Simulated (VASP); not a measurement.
# Au (Fm-3m) in VASP: a series of runs, part 2 of 2

VASP 6.6.1. Earlier steps stand in the parts before.

**4. Electric field gradients, PBE (18.32 Å³/atom)**

This run uses another cell than the first one, of 18.32 Å³/atom.

INCAR

```
PREC = Accurate
ENCUT = 400
EDIFF = 1E-8
ISMEAR = -1
SIGMA = 0.03
LREAL = False
LASPH = True
NELM = 120
ALGO = Normal
ISIF = 2
LWAVE = False
LCHARG = False
GGA = PE
LEFG = True
NBANDS = 12
GGA_COMPAT = False
```

KPOINTS

```
Automatic mesh
0
Gamma
  14 14 14
```

POSCAR

```
Au
1.0
    0.0000000000      2.0923130622      2.0923130622
    2.0923130622      0.0000000000      2.0923130622
    2.0923130622      2.0923130622      0.0000000000
Au
1
Direct
    0.0000000000      0.0000000000      0.0000000000
```

Potentials or basis: VASP PAW PBE potentials, release 64 (Au).

Started as:

```bash
$ cat potpaw_PBE.64/Au/POTCAR > POTCAR
$ mpirun -np 1 vasp_std > vasp.out
```

OUTCAR:

```text
PREC = Accurate
   ENCUT = 400
   EDIFF = 1E-8
   ISMEAR = -1
   LREAL = False
   LASPH = True
   NELM = 120
   ISIF = 2
   GGA = PE

 ion  position               nearest neighbor table
   1  0.000  0.000  0.000-

  LATTYP: Found a face centered cubic cell.
 ALAT       =     4.1846261244

  Lattice vectors:

 A1 = (   0.0000000000,   2.0923130622,   2.0923130622)
 A2 = (   2.0923130622,   0.0000000000,   2.0923130622)
 A3 = (   2.0923130622,   2.0923130622,   0.0000000000)

Analysis of symmetry for initial positions (statically):
=====================================================================
 Subroutine PRICEL returns:
 Original cell was already a primitive cell.

 Routine SETGRP: Setting up the symmetry group for a
 face centered cubic supercell.

 Subroutine GETGRP returns: Found 48 space group operations
 (whereof 48 operations were pure point group operations)
 out of a pool of 48 trial point group operations.

The static configuration has the point symmetry O_h .

Analysis of symmetry for dynamics (positions and initial velocities):
=====================================================================
 Subroutine PRICEL returns:
 Original cell was already a primitive cell.

 Routine SETGRP: Setting up the symmetry group for a
 face centered cubic supercell.

 Subroutine GETGRP returns: Found 48 space group operations
 (whereof 48 operations were pure point group operations)
 out of a pool of 48 trial point group operations.

The dynamic configuration has the point symmetry O_h .

 Subroutine INISYM returns: Found 48 space group operations
 (whereof 48 operations are pure point group operations),
 and found     1 'primitive' translations

----------------------------------------------------------------------------------------

                                     Primitive cell

  volume of cell :      18.3193

  direct lattice vectors                    reciprocal lattice vectors
     0.000000000  2.092313062  2.092313062    -0.238969975  0.238969975  0.238969975
     2.092313062  0.000000000  2.092313062     0.238969975 -0.238969975  0.238969975
     2.092313062  2.092313062  0.000000000     0.238969975  0.238969975 -0.238969975

  length of vectors
     2.958977509  2.958977509  2.958977509     0.413908138  0.413908138  0.413908138

  position of ions in fractional coordinates (direct lattice)
     0.000000000  0.000000000  0.000000000

  ion indices of the primitive-cell ions
   primitive index   ion index
                 1           1

----------------------------------------------------------------------------------------

 KPOINTS: Automatic mesh

Automatic generation of k-mesh.
 Grid dimensions read from file:
 generate k-points for:   14   14   14

 Generating k-lattice:

[... 69 lines left out ...]
   POTIM  = 0.5000    time-step for ionic-motion
   TEBEG  =    0.0;   TEEND  =   0.0 temperature during run
   PSTRESS=    0.0 pullay stress
   NELECT =      11.0000    total number of electrons
   NUPDOWN=      -1.0000    fix difference up-down
   EMIN   =  10.00;   EMAX   =-10.00  energy-range for DOS
   EFERMI =   0.00;   METHOD = LEGACY
   ISMEAR =    -1;   SIGMA  =   0.03  broadening in eV -4-tet -1-fermi 0-gaus
   EFERMI_NEDOS =   21; number of points for ismear=-14 and -15
   IALGO  =     38    algorithm
   IMIX   =      4    mixing-type and parameters
     AMIX     =   0.40;   BMIX     =  1.00
     AMIX_MAG =   1.60;   BMIX_MAG =  1.00
  volume/ion in A,a.u.               =      18.32       123.63
  Fermi-wavevector in a.u.,A,eV,Ry     =   1.381134  2.609964 25.953526  1.907530
  Thomas-Fermi vector in A             =   2.505946
   LORBIT       =      0    0 simple, 1 ext, 2 COOP (PROOUT), +10 PAW based schemes
   GGA     = PE    functional components
   LHFCALC =     F    Hartree Fock is set to
   AEXX    =    0.0000 exact exchange contribution
   IVDW    =     0    specifies the selected vdW correction
   LEPSILON=     F    determine dielectric tensor
   LRPA    =     F    only Hartree local field effects (RPA)
 non-spin polarized calculation
  energy-cutoff  :      400.00
  volume of cell :       18.32
 maximum number of plane-waves:       342
   NGX =  9   NGY =  9   NGZ =  9

 number of electron      11.0000002 magnetization

 Free energy of the ion-electron system (eV)
  ---------------------------------------------------
  ext. energy  EPLUGINS =         0.00000000
  ---------------------------------------------------
  free energy    TOTEN  =        -3.21517250 eV

  energy without entropy =       -3.21433211  energy(sigma->0) =       -3.21475230

 E-fermi :   8.2377     XC(G=0): -12.2881

 val. band max:        8.1985771314   @ k =   0.5000   0.0714   0.0000
 cond. band min:       8.2852280276   @ k =   0.5000   0.3571   0.1429
 fundamental gap:      0.0866508961
 Fermi energy:         8.2376745965

 k-point     1 :       0.0000    0.0000    0.0000
  band No.  band energies     occupation
      1      -0.8007      2.00000
      2       3.9902      2.00000
      3       3.9902      2.00000
      4       3.9902      2.00000
      5       5.3224      2.00000
      6       5.3224      2.00000
      7      22.9109      0.00000
      8      26.4939      0.00000
      9      26.4939      0.00000
     10      26.4939      0.00000
     11      31.1750      0.00000
     12      35.0694      0.00000
[... 331 lines left out ...]
 k-point    24 :       0.2857    0.1429    0.0000
  band No.  band energies     occupation
      1       1.2966      2.00000
      2       3.3636      2.00000
      3       4.2519      2.00000
      4       4.6047      2.00000
      5       5.3828      2.00000
      6       5.8239      2.00000
      7      19.8165      0.00000
      8      24.0307      0.00000
      9      24.1808      0.00000
     10      25.9995      0.00000
     11      28.5048      0.00000
     12      32.2176      0.00000

 [... further k-points ...]

------------------------ aborting loop because EDIFF is reached ----------------------------------------

  FORCE on cell =-STRESS in cart. coord.  units (eV):
  Direction    XX          YY          ZZ          XY          YZ          ZX
  --------------------------------------------------------------------------------------
  -------------------------------------------------------------------------------------
  Total       -0.3207739     -0.3207739     -0.3207739      0.0000000      0.0000000      0.0000000
  in kB      -28.0543154    -28.0543154    -28.0543154      0.0000000      0.0000000      0.0000000
  external PRESSURE =     -28.0543154 kB  Pullay stress =       0.0000000 kB

 VOLUME and BASIS-vectors are now :
 -----------------------------------------------------------------------------
  energy-cutoff  :      400.00
  volume of cell :       18.32
      direct lattice vectors                 reciprocal lattice vectors
     0.000000000  2.092313062  2.092313062    -0.238969975  0.238969975  0.238969975
     2.092313062  0.000000000  2.092313062     0.238969975 -0.238969975  0.238969975
     2.092313062  2.092313062  0.000000000     0.238969975  0.238969975 -0.238969975

 POSITION                                       TOTAL-FORCE (eV/Angst)
 -----------------------------------------------------------------------------------
      0.00000      0.00000      0.00000         0.000000     -0.000000      0.000000
 -----------------------------------------------------------------------------------
    total drift:                                0.000000      0.000000      0.000000

  FREE ENERGIE OF THE ION-ELECTRON SYSTEM (eV)
  ---------------------------------------------------
  free  energy   TOTEN  =        -3.2151724958 eV

  energy  without entropy=       -3.2143321138  energy(sigma->0) =       -3.21475230

 Electric field gradients (V/A^2)
---------------------------------------------------------------------
 ion       V_xx      V_yy      V_zz      V_xy      V_xz      V_yz
---------------------------------------------------------------------
   1       0.000    -0.000     0.000     0.000     0.000     0.000
---------------------------------------------------------------------

 Electric field gradients after diagonalization (V/A^2)
 (convention: |V_zz| > |V_xx| > |V_yy|)
----------------------------------------------------------------------
 ion       V_xx      V_yy      V_zz     asymmetry (V_yy - V_xx)/ V_zz
----------------------------------------------------------------------
   1      -0.000    -0.000     0.000       0.000
----------------------------------------------------------------------

           NMR quadrupolar parameters

 Cq : quadrupolar parameter    Cq=e*Q*V_zz/h
 eta: asymmetry parameters     (V_yy - V_xx)/ V_zz
 Q  : nuclear electric quadrupole moment in mb (millibarn)
----------------------------------------------------------------------
 ion       Cq(MHz)       eta       Q (mb)
----------------------------------------------------------------------
   1       0.000       0.000       1.000
----------------------------------------------------------------------
```

OSZICAR:

```text
N       E                     dE             d eps       ncg     rms          rms(c)
DAV:   1     0.378019532697E+02    0.37802E+02   -0.47614E+03  2832   0.644E+02
DAV:   2    -0.301796305605E+01   -0.40820E+02   -0.38184E+02  2988   0.158E+02
DAV:   3    -0.347483267216E+01   -0.45687E+00   -0.45664E+00  2976   0.160E+01
DAV:   4    -0.347640509027E+01   -0.15724E-02   -0.15724E-02  2980   0.108E+00
DAV:   5    -0.347641733771E+01   -0.12247E-04   -0.12247E-04  3076   0.921E-02    0.750E+00
DAV:   6    -0.323142070615E+01    0.24500E+00   -0.70756E-01  2684   0.666E+00    0.494E+00
DAV:   7    -0.321689502373E+01    0.14526E-01   -0.51257E-02  3008   0.182E+00    0.257E+00
DAV:   8    -0.321518151318E+01    0.17135E-02   -0.11700E-03  2760   0.271E-01    0.252E-01
DAV:   9    -0.321516622579E+01    0.15287E-04   -0.12771E-05  3068   0.300E-02    0.264E-02
DAV:  10    -0.321517247921E+01   -0.62534E-05   -0.33949E-06  2900   0.174E-02    0.408E-03
DAV:  11    -0.321517251429E+01   -0.35071E-07   -0.97646E-08  3036   0.236E-03    0.354E-04
DAV:  12    -0.321517249785E+01    0.16437E-07   -0.26258E-09  1980   0.460E-04    0.178E-04
DAV:  13    -0.321517249584E+01    0.20110E-08   -0.15659E-10  1580   0.108E-04
   1 F= -.32151725E+01 E0= -.32147523E+01  d E =-.840382E-03
```

Run time: 13 s. Hardware: 1 thread of Intel Xeon 8481C, shared host; peak memory 0.13 GiB.

What came out:

```
Free energy                             : -3.2152 eV
Pressure                                : -2.8 GPa
Band gap on the k mesh                  : zero (an odd number of electrons rules out a gap without spin polarisation)
Largest electric field gradient by atom : under 0.05 V/Å² on every atom
```

Caveat: spin-orbit coupling is left out, which moves the levels of the heavy elements.

**5. Electric field gradients, PBE (19.04 Å³/atom)**

This run uses another cell than the first one, of 19.04 Å³/atom.

INCAR

```
  PREC = Accurate
  ENCUT = 400
  EDIFF = 1E-8
  ISMEAR = -1
  SIGMA = 0.03
  LREAL = False
  LASPH = True
  NELM = 120
  ALGO = Normal
  ISIF = 2
  LWAVE = False
  LCHARG = False
  GGA = PE
  LEFG = True
  NBANDS = 12
  GGA_COMPAT = False
```

KPOINTS

```
regular mesh
0
Gamma
  14 14 14
```

POSCAR

```
Au
1.0
    0.0000000000      2.1193136282      2.1193136282
    2.1193136282      0.0000000000      2.1193136282
    2.1193136282      2.1193136282      0.0000000000
Au
1
Direct
    0.0000000000      0.0000000000      0.0000000000
```

Potentials or basis: VASP PAW PBE potentials, release 64 (Au).

Started as:

```bash
$ cat potpaw_PBE.64/Au/POTCAR > POTCAR
$ mpirun -np 1 vasp_std > vasp.out
```

OUTCAR:

```text
PREC = Accurate
   ENCUT = 400
   EDIFF = 1E-8
   ISMEAR = -1
   LREAL = False
   LASPH = True
   NELM = 120
   ISIF = 2
   GGA = PE

 ion  position               nearest neighbor table
   1  0.000  0.000  0.000-

  LATTYP: Found a face centered cubic cell.
 ALAT       =     4.2386272564

  Lattice vectors:

 A1 = (   0.0000000000,   2.1193136282,   2.1193136282)
 A2 = (   2.1193136282,   0.0000000000,   2.1193136282)
 A3 = (   2.1193136282,   2.1193136282,   0.0000000000)

Analysis of symmetry for initial positions (statically):
=====================================================================
 Subroutine PRICEL returns:
 Original cell was already a primitive cell.

 Routine SETGRP: Setting up the symmetry group for a
 face centered cubic supercell.
[... 540 lines left out ...]
  in kB      -68.6840664    -68.6840664    -68.6840664      0.0000000      0.0000000      0.0000000
  external PRESSURE =     -68.6840664 kB  Pullay stress =       0.0000000 kB

 VOLUME and BASIS-vectors are now :
 -----------------------------------------------------------------------------
  energy-cutoff  :      400.00
  volume of cell :       19.04
      direct lattice vectors                 reciprocal lattice vectors
     0.000000000  2.119313628  2.119313628    -0.235925440  0.235925440  0.235925440
     2.119313628  0.000000000  2.119313628     0.235925440 -0.235925440  0.235925440
     2.119313628  2.119313628  0.000000000     0.235925440  0.235925440 -0.235925440

 POSITION                                       TOTAL-FORCE (eV/Angst)
 -----------------------------------------------------------------------------------
      0.00000      0.00000      0.00000        -0.000000     -0.000000     -0.000000
 -----------------------------------------------------------------------------------
    total drift:                                0.000000     -0.000000      0.000000

  FREE ENERGIE OF THE ION-ELECTRON SYSTEM (eV)
  ---------------------------------------------------
  free  energy   TOTEN  =        -3.1934671495 eV

  energy  without entropy=       -3.1922859944  energy(sigma->0) =       -3.19287657

 Electric field gradients (V/A^2)
---------------------------------------------------------------------
 ion       V_xx      V_yy      V_zz      V_xy      V_xz      V_yz
---------------------------------------------------------------------
   1       0.000     0.000    -0.000    -0.000    -0.000    -0.000
---------------------------------------------------------------------

 Electric field gradients after diagonalization (V/A^2)
 (convention: |V_zz| > |V_xx| > |V_yy|)
----------------------------------------------------------------------
 ion       V_xx      V_yy      V_zz     asymmetry (V_yy - V_xx)/ V_zz
----------------------------------------------------------------------
   1       0.000     0.000    -0.001       0.000
----------------------------------------------------------------------

           NMR quadrupolar parameters

 Cq : quadrupolar parameter    Cq=e*Q*V_zz/h
 eta: asymmetry parameters     (V_yy - V_xx)/ V_zz
 Q  : nuclear electric quadrupole moment in mb (millibarn)
----------------------------------------------------------------------
 ion       Cq(MHz)       eta       Q (mb)
----------------------------------------------------------------------
   1      -0.000       0.000       1.000
----------------------------------------------------------------------
```

OSZICAR:

```text
N       E                     dE             d eps       ncg     rms          rms(c)
DAV:   1     0.370794556359E+02    0.37079E+02   -0.46840E+03  2832   0.640E+02
DAV:   2    -0.297138690358E+01   -0.40051E+02   -0.37820E+02  2964   0.156E+02
DAV:   3    -0.344747469942E+01   -0.47609E+00   -0.47490E+00  2992   0.160E+01
DAV:   4    -0.344920141304E+01   -0.17267E-02   -0.17266E-02  2988   0.113E+00
DAV:   5    -0.344921574310E+01   -0.14330E-04   -0.14331E-04  3048   0.985E-02    0.667E+00
DAV:   6    -0.320671317148E+01    0.24250E+00   -0.73522E-01  2704   0.671E+00    0.451E+00
DAV:   7    -0.319494271446E+01    0.11770E-01   -0.41109E-02  2964   0.162E+00    0.247E+00
DAV:   8    -0.319347606383E+01    0.14667E-02   -0.97939E-04  2756   0.246E-01    0.235E-01
DAV:   9    -0.319346052111E+01    0.15543E-04   -0.16475E-05  3048   0.334E-02    0.310E-02
DAV:  10    -0.319346713968E+01   -0.66186E-05   -0.40278E-06  2880   0.188E-02    0.532E-03
DAV:  11    -0.319346717108E+01   -0.31402E-07   -0.95528E-08  2980   0.232E-03    0.278E-04
DAV:  12    -0.319346715038E+01    0.20708E-07   -0.30158E-09  2004   0.473E-04    0.213E-04
DAV:  13    -0.319346714953E+01    0.84947E-09   -0.18001E-10  1568   0.109E-04
   1 F= -.31934671E+01 E0= -.31928766E+01  d E =-.118116E-02
```

Wall time 13 s (1 thread of Intel Xeon 8481C, shared host); peak memory 0.13 GiB.

What came out:

- Free energy: -3.1935 eV
- Pressure: -6.9 GPa
- Band gap on the k mesh: zero (an odd number of electrons rules out a gap without spin polarisation)
- Largest electric field gradient by atom: under 0.05 V/Å² on every atom

Caveat: the cell stands under tension; spin-orbit coupling is left out, which moves the levels of the heavy elements.

**6. The runs side by side**

```csv
cell,gap on the mesh (eV),pressure (GPa)
"a = 2.940 Å, angles 60.0°, 1 atom",none,-0.2
"a = 2.920 Å, angles 60.0°, 1 atom",none,2.8
"a = 2.959 Å, angles 60.0°, 1 atom",none,-2.8
"a = 2.997 Å, angles 60.0°, 1 atom",none,-6.9
```

Alike in all rows: task electric field gradients; level PBE; potentials or basis VASP PAW PBE potentials, release 64 (Au); no spin polarisation; k mesh 14 × 14 × 14; cutoff (eV) 400; smearing fermi-dirac 0.03 eV.

Caveats: spin-orbit coupling is left out, which moves the levels of the heavy elements; the cell stands under tension (at least some runs).

Total energies depend on the potentials used, so only differences within one code and one set of settings carry meaning.

The gap in the log of VASP goes by the Fermi energy; the results here count the filled bands.